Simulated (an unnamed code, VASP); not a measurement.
## Two plane-wave programs on Sr2Ti3O8

```
Ti O Sr
1.0
     3.93652    0.00000    0.00000
     0.00000    3.93652    0.00000
     0.00000    0.00000   21.87303
Ti O Sr
3 8 2
Direct
  0.50000 0.50000 0.32003
  0.50000 0.50000 0.50000
  0.50000 0.50000 0.67997
  0.00000 0.50000 0.32003
  0.50000 0.00000 0.32003
  0.50000 0.50000 0.41001
  0.00000 0.50000 0.50000
  0.50000 0.00000 0.50000
  0.50000 0.50000 0.58999
  0.00000 0.50000 0.67997
  0.50000 0.00000 0.67997
  0.00000 0.00000 0.41001
  0.00000 0.00000 0.58999
```

Alike in both runs: task relaxation of the atoms; functional PBE; k mesh 8 × 8 × 1; occupations gaussian, width 0.03 eV; no spin polarisation.

|  | VASP | unnamed code |
| --- | --- | --- |
| version | VASP 6.6.1 | unnamed code |
| potentials or method | VASP PAW PBE potentials, release 64 (Ti_sv, O, Sr_sv), cutoff 520 eV | scalar-relativistic, plane waves, PAW |
| valence electrons in the cell | 104 | 104 |

```csv
,VASP,unnamed code,unnamed code less VASP
"gap on the k mesh at the Fermi level, each at its own relaxed structure (eV)",1.12,1.16,+0.046
```

The unnamed code's warnings: xc potential rough in thin density.

Time and hardware:

- unnamed code: 42 s of wall time on 4 threads of an Intel Xeon 6975P-C (Granite Rapids), started by `dft run input.yaml --threads 4 --pin off --max-ram 10240MiB --backend cpu --events-out ev --progress --plain --runs-dir out`.

Each time is that of a single run on a shared host, so it is rough. The unnamed code's time covers its whole relaxation, of 7 steps. The unnamed code was a development build.
